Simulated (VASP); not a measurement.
Input of a VASP 6.6.1 run:

The input INCAR:

```
ALGO     = Normal         # electronic algorithm
EDIFF    = 1E-6           # SCF threshold, eV
ENCUT    = 1300           # plane-wave cutoff, eV
GGA      = PE             # functional
GGA_COMPAT= F            
ISIF     = 2              # what is computed and relaxed
ISMEAR   = 0              # smearing method
LASPH    = T              # aspherical terms in the spheres
LCHARG   = F              # write CHGCAR
LREAL    = F              # projectors in reciprocal space
LWAVE    = F              # write WAVECAR
NBANDS   = 26             # bands
NELM     = 120            # most SCF steps
PREC     = Accurate       # precision mode
SIGMA    = 0.1            # smearing width, eV
```

KPOINTS

```
k-points
0
Gamma
  6 6 4
```

Contents of POSCAR:

```
WC
1.0
    2.9477306221      0.0000000000      0.0000000000
   -1.4738653111      2.5528096023      0.0000000000
    0.0000000000      0.0000000000      5.4933170941
W C
2 2
Direct
    0.3333333333      0.6666666667      0.2500000000
    0.6666666667      0.3333333333      0.7500000000
    0.0000000000      0.0000000000      0.0000000000
    0.0000000000      0.0000000000      0.5000000000
```

Potentials or basis: VASP PAW PBE potentials, release 64 (W_sv, C_h).

Launch:

```sh
$ cat potpaw_PBE.64/W_sv/POTCAR potpaw_PBE.64/C_h/POTCAR > POTCAR
$ mpirun -np 1 vasp_std > vasp.out
```

(1) What does it give for the band gap on the k mesh?

(2) What does it give for the pressure?

Results:

(1) zero (bands 18 and 19 overlap by 1.41 eV).

(2) 1.2 GPa.

Caveat: the k points lie up to 0.41 Å⁻¹ apart, too coarse for converged energies and pressures of a metal; spin-orbit coupling is left out, which moves the levels of the heavy elements.

Time and hardware: the PBE single point behind this (4 atoms in its input) took 1.7 min of wall time on one MPI rank of AMD EPYC 7R43 (Zen 3). The host was shared, so the time is rough.
